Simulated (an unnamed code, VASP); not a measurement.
InSb: VASP beside the unnamed code

```xyz
4
Lattice="4.6453 0.0000 0.0000 -2.3227 4.0230 0.0000 0.0000 0.0000 19.0491" Properties=species:S:1:pos:R:3 pbc="T T T"
In    0.0000    2.6820    5.2746
In   -0.7742    3.1290   10.0691
Sb    2.3227    1.3410    4.5000
Sb    1.5484    1.7880    9.2946
```

Alike in both runs: task single point; functional PBE; dispersion D3(BJ); k mesh 6 × 6 × 1; occupations gaussian, width 0.05 eV; no spin polarisation.

|  | VASP | unnamed code |
| --- | --- | --- |
| version | VASP 6.6.1 | unnamed code |
| potentials or method | VASP PAW PBE potentials, release 64 (In_d, Sb), cutoff 400 eV | scalar-relativistic, plane waves, PAW |
| valence electrons in the cell | 36 | 56 |

|  | VASP | unnamed code | unnamed code less VASP |
| --- | --- | --- | --- |
| gap on the k mesh at the Fermi level (eV) | 0.14 | 0.16 | +0.019 |
| least direct gap on the mesh (eV) | 0.16 | 0.16 | +0.009 |
| rms of the force components (eV/Å) | 0.068 | 0.067 | -0.0012 |

VASP's potentials hold 36 valence electrons a cell and the unnamed code's 56, so a difference there can come from the potentials and not from the codes.

Neither program's run includes spin-orbit coupling.

How long it took:

- unnamed code: 8.9 s of wall time on 1 thread of an Intel Xeon Platinum 8559C (Emerald Rapids), started by `dft run input.yaml --threads 1 --pin off --max-ram 3072MiB --backend cpu --events-out ev --progress --plain --runs-dir out`.

Each time is that of a single run on a host shared with other jobs, which can slow it. A time includes anything else that the run computed. The unnamed code was a development build. These times show the scale of the cost.
